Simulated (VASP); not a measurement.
Ag: single point with PBE

Ag:

```
Ag
1.0
     0.00000    2.07410    2.07410
     2.07410    0.00000    2.07410
     2.07410    2.07410    0.00000
Ag
1
Direct
  0.00000 0.00000 0.00000
```

| Item | Value |
| --- | --- |
| Program | VASP 6.6.1 |
| Task | single point |
| Functional | PBE |
| Potentials or basis | VASP PAW PBE potentials, release 64 (Ag) |
| Cutoff | 500 eV |
| k mesh | 18 × 18 × 18 |
| Occupations | gaussian, width 0.1 eV |
| Spin | no spin polarisation |
| Dipole correction | no |
| Further INCAR settings | ALGO = Normal; EDIFF = 1e-06; NBANDS = 12 |

| Property | Result |
| --- | --- |
| Pressure | -0.1 GPa |
| Band gap on the k mesh | zero (an odd number of electrons rules out a gap without spin polarisation) |

Levels at points of the mesh, in eV from the Fermi level:
```tsv
k point	band 3	band 4	band 5	band 6	band 7	band 8	band 9	band 10
(0.00, 0.00, 0.00)	-4.62	-4.62	-3.66	-3.66	15.95	19.26	19.26	19.26
(0.50, 0.00, 0.00)	-4.63	-2.93	-2.93	-0.24	3.39	15.18	17.43	17.43
(0.50, 0.50, 0.00)	-2.96	-2.74	-2.74	1.68	6.43	10.47	10.47	16.68
```

It took 22 s on 1 thread of Intel Xeon 8481C, with other jobs on the host, peak memory 0.17 GiB.
